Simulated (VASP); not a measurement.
Ti8C7 (a cell with a defect): single point with r2SCAN

System: Ti8C7 (a cell with a defect).

```xyz
15
Lattice="0.0000 4.3222 4.3222 4.3222 0.0000 4.3222 4.3222 4.3222 0.0000" Properties=species:S:1:pos:R:3 pbc="T T T"
Ti    4.3270    4.3249    8.6187
Ti    6.4561    2.1673    4.3462
Ti    2.1928    4.3194    6.4861
Ti    4.2897    2.1475    2.1441
Ti    0.0368    2.1617    2.1287
Ti    2.1840    4.3178    2.1950
Ti    2.1996    2.1601    4.3264
Ti    4.3235    4.3231    4.2922
C     4.2961    6.4690    4.3355
C     4.3549    4.2831    6.4520
C     6.4875    6.4727    6.4732
C     2.1899    2.1935    2.1945
C     4.3412    4.3327    2.1555
C     4.2854    2.1719    4.3546
C     6.4876    4.2852    4.3044
```

```json
{"Program": "VASP 6.6.1", "Task": "single point", "Functional": "r2SCAN", "Potentials or basis": "VASP PAW PBE potentials, release 64 (Ti_sv, C)", "Cutoff": "580 eV", "k mesh": "1 × 1 × 1", "Occupations": "fermi-dirac, width 0.05 eV", "Spin": "collinear spin", "Starting moments": "[0.11, 0.11, 0.11, 0.11, 0.11, 0.11, 0.11, 0.11, -0.11, 0.33, 0.0, 0.0, 0.33, 0.0, 0.0] μB", "Dipole correction": "no", "Further INCAR settings": "ALGO = Normal; EDIFF = 1e-06; NBANDS = 79"}
```

```
Pressure                                              : 6.5 GPa
Largest force                                         : 2.015 eV/Å
Net moment                                            : 1.95 μB per cell
Site moments                                          : Ti +0.11, +0.10, +0.09, +0.18, +0.14 (each value once); C -0.04, +0.26, +0.02, +0.28, -0.03, -0.02 (each value once) μB
Valence electrons inside the program's atomic spheres : Ti 10.28, 10.29, 10.34, 10.37, 10.30, 10.31 (each value once); C 2.42, 2.45, 2.44 (each value once)
```

Forces in eV/Å, atoms in the order of the input:
```
Ti  -1.070 -0.042 -0.646
Ti   1.051  1.212 -0.733
Ti  -0.232 -0.368  1.967
Ti   0.831  0.037 -1.550
Ti   0.252 -0.148 -1.395
Ti  -0.120 -0.182 -0.842
Ti  -0.005 -1.732 -0.425
Ti   1.522  0.129 -0.662
C   -0.864  0.112  0.839
C   -0.315  0.476  1.035
C   -0.161  0.755  1.038
C   -0.473 -0.208  0.308
C    0.037 -0.323  0.517
C   -0.567 -0.258  0.485
C    0.115  0.540  0.064
```

Stress tensor (GPa, compression positive):
```
 5.39  0.08 -1.14
 0.08 10.60  0.81
-1.14  0.81  3.40
```

Levels at points of the mesh, in eV from the Fermi level:
Spin up:
```
           k point  band 60  band 61  band 62  band 63  band 64  band 65  band 66  band 67
(0.00, 0.00, 0.00)    -0.87    -0.80    -0.17    -0.11     0.12     0.21     0.23     0.30
```
Spin down:
```tsv
k point	band 59	band 60	band 61	band 62	band 63	band 64
(0.00, 0.00, 0.00)	-0.74	-0.70	-0.65	0.20	0.27	0.29
```

Run time: 3.8 min on 1 thread of Intel Xeon 8481C, with other jobs on the host, peak memory 0.47 GiB.

Caveat: the k points lie up to 1.26 Å⁻¹ apart, too coarse for converged energies, forces and pressures; a moment this small can come from the mesh or the smearing; the PAW data sets were made with another functional, which shifts forces and pressure a little.
